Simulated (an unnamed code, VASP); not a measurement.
HfS2: VASP beside the unnamed code

```
Hf S
1.0
     3.63025    0.00000    0.00000
    -1.81512    3.14388    0.00000
     0.00000    0.00000    5.87871
Hf S
1 2
Direct
  0.00000 0.00000 0.00000
  0.66667 0.33333 0.75538
  0.33333 0.66667 0.24462
```

Alike in both runs: task single point; functional PBE; k mesh 12 × 12 × 4; occupations fermi-dirac, width 0.02 eV; non-collinear spin, spin-orbit coupling.

|  | VASP | unnamed code |
| --- | --- | --- |
| version | VASP 6.6.1 | unnamed code |
| potentials or method | VASP PAW PBE potentials, release 64 (Hf_pv, S) | plane waves, PAW |
| plane-wave cutoff (eV) | 500 | 420 |
| valence electrons in the cell | 22 | 38 |

The unnamed code gave:

```
pressure (GPa)                                                : 2.0
traceless stress, the component that is largest in VASP (GPa) : 0.64
rms of the force components (eV/Å)                            : 0.051
```

Question: Which values does VASP return?

Answer: Pressure (GPa): 1.5; traceless stress, the component that is largest in VASP (GPa): 0.68; rms of the force components (eV/Å): 0.028.

Atom by atom the forces differ by 0.023 eV/Å (rms over components). VASP's potentials hold 22 valence electrons a cell and the unnamed code's 38, so a difference there can come from the potentials and not from the codes.

Run times:

- unnamed code: 36 s of wall time on 2 threads of an Arm Neoverse V1, started by `dft run input.yaml --threads 2 --pin off --max-ram 2211MiB --backend cpu --events-out ev --progress --plain --runs-dir out`.

Each run was timed once on a host shared with other jobs, which can slow it. A time includes anything else that the run computed. The unnamed code was a development build.
